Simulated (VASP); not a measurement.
A run of VASP 6.6.1 is set up as follows.

File POSCAR:

```
CmAs
1.0
    3.6923175182      0.0000000000      0.0000000000
    0.0000000000      3.6923175182      0.0000000000
    0.0000000000      0.0000000000      3.6923175182
Cm As
1 1
Direct
    0.0000000000      0.0000000000      0.0000000000
    0.5000000000      0.5000000000      0.5000000000
```

INCAR.step1

```
ALGO = Normal
EDIFF = 1E-4
ENCUT = 520
GGA = PE
ISMEAR = 0
ISPIN = 2
LASPH = T
LCHARG = F
LMAXMIX = 6
LREAL = F
LWAVE = T
MAGMOM = 7.6 0
NBANDS = 22
NELM = 150
PREC = Accurate
SIGMA = 0.05
```

The input INCAR.step2:

```
ALGO = Normal
EDIFF = 1E-7
ENCUT = 520
ISIF = 2
ISMEAR = 0
ISPIN = 2
ISTART = 1
LASPH = T
LCHARG = T
LELF = T
LMAXMIX = 6
LMIXTAU = T
LORBIT = 11
LREAL = F
LVHAR = T
LWAVE = F
MAGMOM = 7.6 0
METAGGA = R2SCAN
NBANDS = 22
NELM = 150
PREC = Accurate
SIGMA = 0.05
```

KPOINTS

```
k-points
0
Gamma
  10 10 10
```

Potentials or basis: VASP PAW PBE potentials, release 64 (Cm, As).

Command:

```console
$ cat potpaw_PBE.64/Cm/POTCAR potpaw_PBE.64/As/POTCAR > POTCAR
$ cp INCAR.step1 INCAR
$ mpirun -np 1 vasp_std > vasp.out
$ cp INCAR.step2 INCAR
$ mpirun -np 1 vasp_std > vasp.out
```

Task: What does it give for the band gap on the k mesh?

Result: Zero (filled and empty bands overlap).

Task: What does it give for the pressure?

Result: -5.2 GPa.

Task: Estimate the site moments.

Result: Cm +6.64; As -0.16 μB.

Task: Predict the net moment.

Result: 7.00 μB per cell.

Caveat: the magnetic or orbital state may not be the lowest; the cell stands under tension; the PAW data sets were made with another functional, which shifts forces and pressure a little; spin-orbit coupling is left out, which moves the levels of the heavy elements.

Time and hardware: the r2SCAN single point behind this (2 atoms in its input) took 4.4 min of wall time on one MPI rank of Intel Xeon 6975P-C (Granite Rapids). The host was shared with other jobs.
